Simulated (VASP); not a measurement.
Here is a VASP 6.6.1 calculation.

INCAR

```
SYSTEM = In3H
  PREC = Accurate
  ENCUT = 500
  EDIFF = 1E-6
  ISMEAR = -1
  SIGMA = 0.1
  LREAL = .False.
  LASPH = .True.
  NELM = 120
  ALGO = Normal
  ISIF = 2
  LWAVE = .False.
  LCHARG = .False.
  GGA = PE
  NBANDS = 28
  GGA_COMPAT = .False.
```

Contents of KPOINTS:

```
regular mesh
0
Gamma
  4 4 4
  0 0 0
```

File POSCAR:

```
In3H
1.0
    4.3451760000      0.0000000000      0.0000000000
    0.0000000000      4.3451760000      0.0000000000
    0.0000000000      0.0000000000      4.3451760000
In H
3 1
Direct
    0.0000000000      0.5000000000      0.5000000000
    0.5000000000      0.0000000000      0.5000000000
    0.5000000000      0.5000000000      0.0000000000
    0.0000000000      0.0000000000      0.0000000000
```

Potentials or basis: VASP PAW PBE potentials, release 64 (In_d, H).

The run is started by

```sh
$ cat potpaw_PBE.64/In_d/POTCAR potpaw_PBE.64/H/POTCAR > POTCAR
$ mpirun -np 1 vasp_std > vasp.out
```

(1) Predict the pressure.

(2) Predict the band gap on the k mesh.

## Answers

(1) 5.5 GPa.

(2) zero (bands 20 and 21 overlap by 3.68 eV).

Caveat: the k points lie up to 0.36 Å⁻¹ apart, too coarse for converged energies and pressures of a metal; spin-orbit coupling is left out, which moves the levels of the heavy elements.

Run time: the PBE single point behind this (4 atoms in its input) took 24 s (wall time) on one MPI rank of Intel Xeon Platinum 8259CL (Skylake/Cascade Lake). The host was shared with other jobs, which can slow a run.
